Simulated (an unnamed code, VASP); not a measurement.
W3C2 in VASP and in the unnamed code

File INCAR:

```
PREC = Accurate
ENCUT = 600
EDIFF = 1E-6
ISMEAR = 0
SIGMA = 0.1
LREAL = F
LASPH = T
NELM = 100
ALGO = Normal
ISIF = 3
LWAVE = F
LCHARG = F
GGA = PE
IBRION = 2
NSW = 90
EDIFFG = -0.04
```

The input KPOINTS:

```
regular mesh
0
Gamma
  6 6 6
```

Contents of POSCAR:

```
W3C2
1.0
    2.7325433599      1.5776346444      4.9736392628
   -2.7325433599      1.5776346444      4.9736392628
    0.0000000000     -3.1552692889      4.9736392628
W C
6 4
Direct
    0.0562500000      0.4437500000      0.7500000000
    0.7500000000      0.0562500000      0.4437500000
    0.4437500000      0.7500000000      0.0562500000
    0.9437500000      0.5562500000      0.2500000000
    0.2500000000      0.9437500000      0.5562500000
    0.5562500000      0.2500000000      0.9437500000
    0.8521800000      0.8521800000      0.8521800000
    0.6478200000      0.6478200000      0.6478200000
    0.1478200000      0.1478200000      0.1478200000
    0.3521800000      0.3521800000      0.3521800000
```

Input for the unnamed code:

```yaml
crystal:
  lattice:
    - [2.7325433599, 1.5776346444, 4.9736392628]
    - [-2.7325433599, 1.5776346444, 4.9736392628]
    - [0.0, -3.1552692889, 4.9736392628]
  atoms:
    - { symbol: W, position: [0.05625, 0.44375, 0.75] }
    - { symbol: W, position: [0.75, 0.05625, 0.44375] }
    - { symbol: W, position: [0.44375, 0.75, 0.05625] }
    - { symbol: W, position: [0.94375, 0.55625, 0.25] }
    - { symbol: W, position: [0.25, 0.94375, 0.55625] }
    - { symbol: W, position: [0.55625, 0.25, 0.94375] }
    - { symbol: C, position: [0.85218, 0.85218, 0.85218] }
    - { symbol: C, position: [0.64782, 0.64782, 0.64782] }
    - { symbol: C, position: [0.14782, 0.14782, 0.14782] }
    - { symbol: C, position: [0.35218, 0.35218, 0.35218] }
basis:
  ecutwfc: 420
kpoints:
  mp_grid: { grid: [6, 6, 6] }
hamiltonian:
  xc: pbe
scf:
  occupations: { method: gaussian, width: 0.1 }
  lower_state_search: "off"
output:
  forces: true
  stress: true
  eigenvalues: true
relax:
  adjacent_minimum: "off"
  f_tol: 0.04
  max_steps: 70
  cell: { stress_tol: 0.4 }
```

Alike in both runs: task relaxation of cell and atoms; functional PBE; k mesh 6 × 6 × 6; occupations gaussian, width 0.1 eV; no spin polarisation.

|  | VASP | unnamed code |
| --- | --- | --- |
| version | VASP 6.6.1 | unnamed code |
| potentials or method | VASP PAW PBE potentials, release 64 (W_sv, C) | scalar-relativistic, plane waves, PAW |
| plane-wave cutoff (eV) | 600 | 420 |
| valence electrons in the cell | 100 | 100 |

|  | VASP | unnamed code | unnamed code less VASP |
| --- | --- | --- | --- |
| gap on the k mesh at the Fermi level, each at its own relaxed structure (eV) | none | none | - |
| relaxed volume (Å³/atom) | 11.87 | 11.85 | -0.021 |
| relaxed length of the cell vector where the two differ most in proportion (Å) | 5.941 | 5.929 | -0.0121 |

A gap of «none» marks a metal or a gap that the smearing closes.

Neither program's run includes spin-orbit coupling.

Run times:

|  | VASP | unnamed code |
| --- | --- | --- |
| wall time | not given | 217 s |
| run on | 1 core | 1 thread |
| processor | Intel Xeon 6975P-C (Granite Rapids) | not recorded |
| launch command | `mpirun -np 1 vasp_std > vasp.out` | `dft run input.yaml --threads 1 --pin off --max-ram 2560MiB --backend cpu --events-out ev --progress --plain --runs-dir out` |

Each time is that of a single run on a host shared with other jobs, which can slow it. The unnamed code's time covers its whole relaxation, of 7 steps. The unnamed code was a development build. These times show the scale of the cost.
